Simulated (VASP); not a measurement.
TePb2S:

```
CELL_PARAMETERS angstrom
2.22198 1.28286 7.25989
-2.22198 1.28286 7.25989
0.00000 -2.56572 7.25989
ATOMIC_POSITIONS crystal
Te 0.50000 0.50000 0.50000
Pb 0.74171 0.74171 0.74171
Pb 0.25829 0.25829 0.25829
S 0.00000 0.00000 0.00000
```

Base run:

- Program: VASP 6.6.1
- Functional: LDA
- Potentials or basis: VASP PAW LDA potentials, release 64 (Te, Pb_d, S)
- Cutoff: 500 eV
- k mesh: 4 × 4 × 4
- Occupations: gaussian, width 0.01 eV
- Spin: no spin polarisation

Its results: band gap on the k mesh 0.52 eV (least direct gap 0.55 eV); pressure -3.9 GPa; largest force 0.023 eV/Å.

Task: The run is repeated on the same cell with these changes: k mesh from 4 × 4 × 4 to 3 × 3 × 3. What comes out?

Result: Band gap on the k mesh 0.64 eV; pressure -4.0 GPa; largest force 0.034 eV/Å.

Caveats: some runs use coarse meshes; spin-orbit coupling is left out, which moves the levels of the heavy elements; the cell stands under tension (at least some runs).

A k mesh can miss the band edges.

Cost: of two timed runs behind this (LDA single point; inputs of 4 atoms), the shorter needed 91 s of wall time and the longer 2 min, on one MPI rank of AMD EPYC (Zen 3) or Intel Xeon 8481C. Launch command: `mpirun -np 1 vasp_std > vasp.out`. The hosts were shared with other jobs.
